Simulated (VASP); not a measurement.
# Zn4Se3S (P-43m) in VASP: notebook

Runs on Zn4Se3S. Level: r2SCAN. Tasks: single point.

All numbers are computed with VASP 6.6.1; they aren't measurements. Logs are shortened: lines on timing, memory, paths and dates and some standing lists are left out, and cuts for length are marked.

## Step 1: The cell of the first run

The structure is cubic, space group P-43m (No. 215). Conventional cell: a = 5.481 Å, b = 5.481 Å, c = 5.481 Å, α = 90.00°, β = 90.00°, γ = 90.00°. Within 3.1 Å of S (site symmetry -43m) lie 4 Zn at 2.31 Å. Within 3.1 Å of Zn (site symmetry 3m) lie 1 S at 2.31 Å and 3 Se at 2.39 Å. Within 3.2 Å of Se (site symmetry -42m) lie 4 Zn at 2.39 Å.

## Step 2: Single point, r2SCAN (20.59 Å³/atom)

POSCAR reads:

```
Zn4Se3S
1.0
    5.4814435757      0.0000000000      0.0000000000
    0.0000000000      5.4814435757      0.0000000000
    0.0000000000      0.0000000000      5.4814435757
S Zn Se
1 4 3
Direct
    0.0000000000      0.0000000000      0.0000000000
    0.7564764079      0.7564764079      0.7564764079
    0.2435235921      0.2435235921      0.7564764079
    0.2435235921      0.7564764079      0.2435235921
    0.7564764079      0.2435235921      0.2435235921
    0.5000000000      0.5000000000      0.0000000000
    0.5000000000      0.0000000000      0.5000000000
    0.0000000000      0.5000000000      0.5000000000
```

INCAR.step1 reads:

```
PREC     = Accurate       # precision mode
ENCUT    = 520            # plane-wave cutoff, eV
ISMEAR   = 0              # smearing method
SIGMA    = 0.01           # smearing width, eV
LREAL    = False          # projectors in reciprocal space
LASPH    = True           # aspherical terms in the spheres
NELM     = 80             # most SCF steps
NBANDS   = 46             # bands
GGA      = PE             # functional
ALGO     = Normal         # electronic algorithm
EDIFF    = 1E-4           # SCF threshold, eV
LWAVE    = True           # write WAVECAR
LCHARG   = False          # write CHGCAR
```

INCAR.step2 reads:

```
PREC     = Accurate       # precision mode
ENCUT    = 520            # plane-wave cutoff, eV
EDIFF    = 1E-7           # SCF threshold, eV
ISMEAR   = 0              # smearing method
SIGMA    = 0.01           # smearing width, eV
LREAL    = False          # projectors in reciprocal space
LASPH    = True           # aspherical terms in the spheres
NELM     = 80             # most SCF steps
ALGO     = Normal         # electronic algorithm
ISIF     = 2              # what is computed and relaxed
LWAVE    = False          # write WAVECAR
LCHARG   = True           # write CHGCAR
METAGGA  = R2SCAN         # meta-GGA
LMIXTAU  = True         
LELF     = True           # ELF
LVHAR    = True         
NBANDS   = 46             # bands
ISTART   = 1
```

KPOINTS reads:

```
Automatic mesh
0
Gamma
  4 4 4
```

Potentials or basis: VASP PAW PBE potentials, release 64 (S, Zn, Se).

Launch:

```
$ cat potpaw_PBE.64/S/POTCAR potpaw_PBE.64/Zn/POTCAR potpaw_PBE.64/Se/POTCAR > POTCAR
$ cp INCAR.step1 INCAR
$ mpirun -np 1 vasp_std > vasp.out
$ cp INCAR.step2 INCAR
$ mpirun -np 1 vasp_std > vasp.out
```

OUTCAR:

```text
PREC = Accurate
   ENCUT = 520
   EDIFF = 1E-7
   ISMEAR = 0
   LREAL = False
   LASPH = True
   NELM = 80
   ISIF = 2
   METAGGA = R2SCAN
   ISTART = 1

 ion  position               nearest neighbor table
   1  0.000  0.000  0.000-   2 2.31   3 2.31   4 2.31   5 2.31
   2  0.756  0.756  0.756-   1 2.31   6 2.39   7 2.39   8 2.39
   3  0.244  0.244  0.756-   1 2.31   6 2.39   7 2.39   8 2.39
   4  0.244  0.756  0.244-   1 2.31   6 2.39   7 2.39   8 2.39
   5  0.756  0.244  0.244-   1 2.31   6 2.39   7 2.39   8 2.39
   6  0.500  0.500  0.000-   2 2.39   3 2.39   4 2.39   5 2.39
   7  0.500  0.000  0.500-   2 2.39   3 2.39   4 2.39   5 2.39
   8  0.000  0.500  0.500-   2 2.39   3 2.39   4 2.39   5 2.39

  LATTYP: Found a simple cubic cell.
 ALAT       =     5.4814435757

  Lattice vectors:

 A1 = (   5.4814435757,   0.0000000000,   0.0000000000)
 A2 = (   0.0000000000,   5.4814435757,   0.0000000000)
 A3 = (   0.0000000000,   0.0000000000,   5.4814435757)

Analysis of symmetry for initial positions (statically):
=====================================================================
 Subroutine PRICEL returns:
 Original cell was already a primitive cell.

 Routine SETGRP: Setting up the symmetry group for a
 simple cubic supercell.

 Subroutine GETGRP returns: Found 24 space group operations
 (whereof 24 operations were pure point group operations)
 out of a pool of 48 trial point group operations.

The static configuration has the point symmetry T_d .

Analysis of symmetry for dynamics (positions and initial velocities):
=====================================================================
 Subroutine PRICEL returns:
 Original cell was already a primitive cell.

 Routine SETGRP: Setting up the symmetry group for a
 simple cubic supercell.

 Subroutine GETGRP returns: Found 24 space group operations
 (whereof 24 operations were pure point group operations)
 out of a pool of 48 trial point group operations.

The dynamic configuration has the point symmetry T_d .

 Subroutine INISYM returns: Found 24 space group operations
 (whereof 24 operations are pure point group operations),
 and found     1 'primitive' translations

----------------------------------------------------------------------------------------

                                     Primitive cell

  volume of cell :     164.6967

  direct lattice vectors                    reciprocal lattice vectors
     5.481443576  0.000000000  0.000000000     0.182433694  0.000000000  0.000000000
     0.000000000  5.481443576  0.000000000     0.000000000  0.182433694  0.000000000
     0.000000000  0.000000000  5.481443576     0.000000000  0.000000000  0.182433694

  length of vectors
     5.481443576  5.481443576  5.481443576     0.182433694  0.182433694  0.182433694

  position of ions in fractional coordinates (direct lattice)
     0.000000000  0.000000000  0.000000000
     0.756476408  0.756476408  0.756476408
     0.243523592  0.243523592  0.756476408
     0.243523592  0.756476408  0.243523592
     0.756476408  0.243523592  0.243523592
     0.500000000  0.500000000  0.000000000
     0.500000000  0.000000000  0.500000000
     0.000000000  0.500000000  0.500000000

  ion indices of the primitive-cell ions
   primitive index   ion index
                 1           1
                 2           2
                 3           3
                 4           4
                 5           5
                 6           6
                 7           7
                 8           8

----------------------------------------------------------------------------------------

 KPOINTS: Automatic mesh

Automatic generation of k-mesh.
 Grid dimensions read from file:
 generate k-points for:    4    4    4

 Generating k-lattice:

  Cartesian coordinates                     Fractional coordinates (reciprocal lattice)
     0.045608424  0.000000000  0.000000000     0.250000000  0.000000000  0.000000000
     0.000000000  0.045608424  0.000000000     0.000000000  0.250000000  0.000000000
     0.000000000  0.000000000  0.045608424     0.000000000  0.000000000  0.250000000

  Length of vectors
     0.045608424  0.045608424  0.045608424

  Shift w.r.t. Gamma in fractional coordinates (k-lattice)
     0.000000000  0.000000000  0.000000000

 Subroutine IBZKPT returns following result:
 ===========================================

 Found     10 irreducible k-points:

 Following reciprocal coordinates:
            Coordinates               Weight
  0.000000  0.000000  0.000000      1.000000
  0.250000  0.000000  0.000000      6.000000
  0.500000  0.000000  0.000000      3.000000
  0.250000  0.250000  0.000000     12.000000
  0.500000  0.250000  0.000000     12.000000
  0.500000  0.500000  0.000000      3.000000
  0.250000  0.250000  0.250000      8.000000
  0.500000  0.250000  0.250000     12.000000
  0.500000  0.500000  0.250000      6.000000
  0.500000  0.500000  0.500000      1.000000
   k-points           NKPTS =     10   k-points in BZ     NKDIM =     10   number of bands    NBANDS=     46
   number of dos      NEDOS =    301   number of ions     NIONS =      8
   total plane-waves  NPLWV =  74088
   dimension x,y,z NGX =    42 NGY =   42 NGZ =   42
   dimension x,y,z NGXF=    84 NGYF=   84 NGZF=   84
   ions per type =               1   4   3
   NGX,Y,Z   is equivalent  to a cutoff of  12.74, 12.74, 12.74 a.u.
   NGXF,Y,Z  is equivalent  to a cutoff of  25.48, 25.48, 25.48 a.u.
 SYSTEM =  unknown system
   PREC   = accura    normal or accurate (medium, high low for compatibility)
   ISTART =      1    job   : 0-new  1-cont  2-samecut
   ICHARG =      0    charge: 1-file 2-atom 10-const
   ISPIN  =      1    spin polarized calculation?
   LNONCOLLINEAR =      F non collinear calculations
   LSORBIT =      F    spin-orbit coupling
   LASPH  =      T    aspherical Exc in radial PAW
   ENCUT  =  520.0 eV  38.22 Ry    6.18 a.u.  10.19 10.19 10.19*2*pi/ulx,y,z
   NELM   =     80;   NELMIN=  2; NELMDL=  0     # of ELM steps
   EDIFF  = 0.1E-06   stopping-criterion for ELM
   LREAL  =      F    real-space projection
   EDIFFG = 0.1E-05   stopping-criterion for IOM
   NSW    =      0    number of steps for IOM
   IBRION =     -1    ionic relax: 0-MD 1-quasi-New 2-CG
   NFREE  =      0    steps in history (QN), initial steepest desc. (CG)
   ISIF   =      2    stress and relaxation
   ISYM   =      2    0-nonsym 1-usesym 2-fastsym
   POTIM  = 0.5000    time-step for ionic-motion
   TEBEG  =    0.0;   TEEND  =   0.0 temperature during run
   PSTRESS=    0.0 pullay stress
   NELECT =      72.0000    total number of electrons
   NUPDOWN=      -1.0000    fix difference up-down
   EMIN   =  10.00;   EMAX   =-10.00  energy-range for DOS
   EFERMI =   0.00;   METHOD = LEGACY
   ISMEAR =     0;   SIGMA  =   0.01  broadening in eV -4-tet -1-fermi 0-gaus
   EFERMI_NEDOS =   21; number of points for ismear=-14 and -15
   IALGO  =     38    algorithm
   IMIX   =      4    mixing-type and parameters
     AMIX     =   0.40;   BMIX     =  1.00
     AMIX_MAG =   1.60;   BMIX_MAG =  1.00
  volume/ion in A,a.u.               =      20.59       138.93
  Fermi-wavevector in a.u.,A,eV,Ry     =   1.242484  2.347954 21.004210  1.543766
  Thomas-Fermi vector in A             =   2.376836
   LORBIT       =      0    0 simple, 1 ext, 2 COOP (PROOUT), +10 PAW based schemes
   METAGGA = R2SCAN    functional components
   LHFCALC =     F    Hartree Fock is set to
   AEXX    =    0.0000 exact exchange contribution
   IVDW    =     0    specifies the selected vdW correction
   LEPSILON=     F    determine dielectric tensor
   LRPA    =     F    only Hartree local field effects (RPA)
 non-spin polarized calculation
 Gauss-broadening in eV      SIGMA  =   0.01
  energy-cutoff  :      520.00
  volume of cell :      164.70
 maximum number of plane-waves:      4468
 NGX is ok and might be reduce to    42
   NGX = 21   NGY = 21   NGZ = 21

 number of electron      72.0000035 magnetization

 Free energy of the ion-electron system (eV)
  ---------------------------------------------------
  ext. energy  EPLUGINS =         0.00000000
  ---------------------------------------------------
  free energy    TOTEN  =       -93.38011390 eV

  energy without entropy =      -93.38011390  energy(sigma->0) =      -93.38011390

 E-fermi :   2.0936     XC(G=0): -10.3351

 val. band max:        2.0403689635   @ k =   0.0000   0.0000   0.0000
 cond. band min:       4.3296241124   @ k =   0.0000   0.0000   0.0000
 fundamental gap:      2.2892551489
 Fermi energy:         2.0936240587

 k-point     1 :       0.0000    0.0000    0.0000
  band No.  band energies     occupation
      1     -12.1513      2.00000
      2     -10.9477      2.00000
      3     -10.7985      2.00000
      4     -10.7985      2.00000
      5      -4.9293      2.00000
      6      -4.9293      2.00000
[... 38 lines left out ...]
     45       8.4545      0.00000
     46       8.4545      0.00000

 k-point     2 :       0.2500    0.0000    0.0000
  band No.  band energies     occupation
      1     -11.9901      2.00000
      2     -11.0942      2.00000
      3     -10.8736      2.00000
      4     -10.7951      2.00000
      5      -4.9441      2.00000
      6      -4.8938      2.00000
[... 38 lines left out ...]
     45       9.2020      0.00000
     46       9.2020      0.00000

 k-point     3 :       0.5000    0.0000    0.0000
  band No.  band energies     occupation
      1     -11.6017      2.00000
      2     -11.5300      2.00000
      3     -10.8850      2.00000
      4     -10.7918      2.00000
      5      -4.9595      2.00000
      6      -4.9164      2.00000
[... 332 lines left out ...]
     45       9.2023      0.00000
     46       9.4850      0.00000

 k-point    10 :       0.5000    0.5000    0.5000
  band No.  band energies     occupation
      1     -11.3029      2.00000
      2     -11.1393      2.00000
      3     -11.1393      2.00000
      4     -11.1393      2.00000
      5      -4.8179      2.00000
      6      -4.8179      2.00000
[... 38 lines left out ...]
     45       9.0353      0.00000
     46       9.0970      0.00000

------------------------ aborting loop because EDIFF is reached ----------------------------------------

  FORCE on cell =-STRESS in cart. coord.  units (eV):
  Direction    XX          YY          ZZ          XY          YZ          ZX
  --------------------------------------------------------------------------------------
  -------------------------------------------------------------------------------------
  Total        5.2375378      5.2375378      5.2375378      0.0000000      0.0000000      0.0000000
  in kB       50.9510230     50.9510230     50.9510230      0.0000000      0.0000000      0.0000000
  external PRESSURE =      50.9510230 kB  Pullay stress =       0.0000000 kB

 VOLUME and BASIS-vectors are now :
 -----------------------------------------------------------------------------
  energy-cutoff  :      520.00
  volume of cell :      164.70
      direct lattice vectors                 reciprocal lattice vectors
     5.481443576  0.000000000  0.000000000     0.182433694  0.000000000  0.000000000
     0.000000000  5.481443576  0.000000000     0.000000000  0.182433694  0.000000000
     0.000000000  0.000000000  5.481443576     0.000000000  0.000000000  0.182433694

 POSITION                                       TOTAL-FORCE (eV/Angst)
 -----------------------------------------------------------------------------------
      0.00000      0.00000      0.00000         0.000000     -0.000000      0.000000
      4.14658      4.14658      4.14658         0.016784      0.016784      0.016784
      1.33486      1.33486      4.14658        -0.016784     -0.016784      0.016784
      1.33486      4.14658      1.33486        -0.016784      0.016784     -0.016784
      4.14658      1.33486      1.33486         0.016784     -0.016784     -0.016784
      2.74072      2.74072      0.00000         0.000000     -0.000000      0.000000
      2.74072      0.00000      2.74072         0.000000      0.000000      0.000000
      0.00000      2.74072      2.74072         0.000000      0.000000      0.000000
 -----------------------------------------------------------------------------------
    total drift:                                0.000000      0.000000     -0.000000

  FREE ENERGIE OF THE ION-ELECTRON SYSTEM (eV)
  ---------------------------------------------------
  free  energy   TOTEN  =       -93.3801139041 eV

  energy  without entropy=      -93.3801139041  energy(sigma->0) =      -93.38011390
```

Wall time 4.6 min (1 thread of Intel Xeon 8259CL, shared host); peak memory 0.32 GiB.

What came out:

```
Free energy            : -93.3801 eV
Pressure               : 5.1 GPa
Largest force          : 0.029 eV/Å
Band gap on the k mesh : 2.29 eV
```

Forces in eV/Å, atoms in the order of the input:
```
S    0.000  0.000  0.000
Zn   0.017  0.017  0.017
Zn  -0.017 -0.017  0.017
Zn  -0.017  0.017 -0.017
Zn   0.017 -0.017 -0.017
Se   0.000  0.000  0.000
Se   0.000  0.000  0.000
Se   0.000  0.000  0.000
```

Levels at points of the mesh, in eV from the valence-band top:
```tsv
k point	band 33	band 34	band 35	band 36	band 37	band 38	band 39	band 40
(0.00, 0.00, 0.00)	-2.40	0.00	0.00	0.00	2.29	3.14	3.14	3.53
(0.50, 0.00, 0.00)	-1.60	-1.60	-1.26	-1.26	4.36	4.40	4.68	4.86
(0.50, 0.50, 0.00)	-1.24	-1.24	-0.94	-0.79	4.80	4.83	5.10	5.10
(0.50, 0.50, 0.50)	-0.87	-0.87	-0.75	-0.75	3.12	3.41	3.41	3.41
```

Caveat: the cell stands under pressure; the PAW data sets were made with another functional, which shifts forces and pressure a little.

## Step 3: Single point, r2SCAN (21.24 Å³/atom)

This run uses another cell than the first one, of 21.24 Å³/atom.

POSCAR, as its differences from that of step 2:

```diff
@@ -2,5 +2,5 @@
 1.0
-    5.4814435757      0.0000000000      0.0000000000
-    0.0000000000      5.4814435757      0.0000000000
-    0.0000000000      0.0000000000      5.4814435757
+    5.5391472222      0.0000000000      0.0000000000
+    0.0000000000      5.5391472222      0.0000000000
+    0.0000000000      0.0000000000      5.5391472222
 S Zn Se
```

INCAR.step1 reads:

```
PREC = Accurate
ENCUT = 520
ISMEAR = 0
SIGMA = 0.01
LREAL = F
LASPH = T
NELM = 60
NBANDS = 46
GGA = PE
ALGO = Normal
EDIFF = 1E-4
LWAVE = T
LCHARG = F
```

INCAR.step2 reads:

```
PREC = Accurate
ENCUT = 520
EDIFF = 1E-6
ISMEAR = 0
SIGMA = 0.01
LREAL = F
LASPH = T
NELM = 60
ALGO = Normal
ISIF = 2
LWAVE = F
LCHARG = F
METAGGA = R2SCAN
LMIXTAU = T
NBANDS = 46
ISTART = 1
```

KPOINTS is that of step 2.

Potentials or basis: VASP PAW PBE potentials, release 64 (S, Zn, Se).

Launch:

```
$ cat potpaw_PBE.64/S/POTCAR potpaw_PBE.64/Zn/POTCAR potpaw_PBE.64/Se/POTCAR > POTCAR
$ cp INCAR.step1 INCAR
$ mpirun -np 1 vasp_std > vasp.out
$ cp INCAR.step2 INCAR
$ mpirun -np 1 vasp_std > vasp.out
```

Wall time 5 min (1 thread of Intel Xeon 8259CL, shared host); peak memory 0.32 GiB.

It converged, with:

```
Free energy            : -93.5004 eV
Pressure               : 2.4 GPa
Band gap on the k mesh : 2.15 eV
```

Levels at points of the mesh, in eV from the valence-band top:
| k point | band 33 | band 34 | band 35 | band 36 | band 37 | band 38 | band 39 | band 40 |
| --- | --- | --- | --- | --- | --- | --- | --- | --- |
| (0.00, 0.00, 0.00) | -2.28 | 0.00 | 0.00 | 0.00 | 2.15 | 3.21 | 3.21 | 3.59 |
| (0.50, 0.00, 0.00) | -1.53 | -1.53 | -1.18 | -1.18 | 4.39 | 4.44 | 4.61 | 4.76 |
| (0.50, 0.50, 0.00) | -1.18 | -1.18 | -0.89 | -0.74 | 4.74 | 4.76 | 5.02 | 5.02 |
| (0.50, 0.50, 0.50) | -0.82 | -0.82 | -0.70 | -0.70 | 3.07 | 3.35 | 3.35 | 3.35 |

Caveat: the PAW data sets were made with another functional, which shifts forces and pressure a little.

(Part 1 of 2 ends here.)
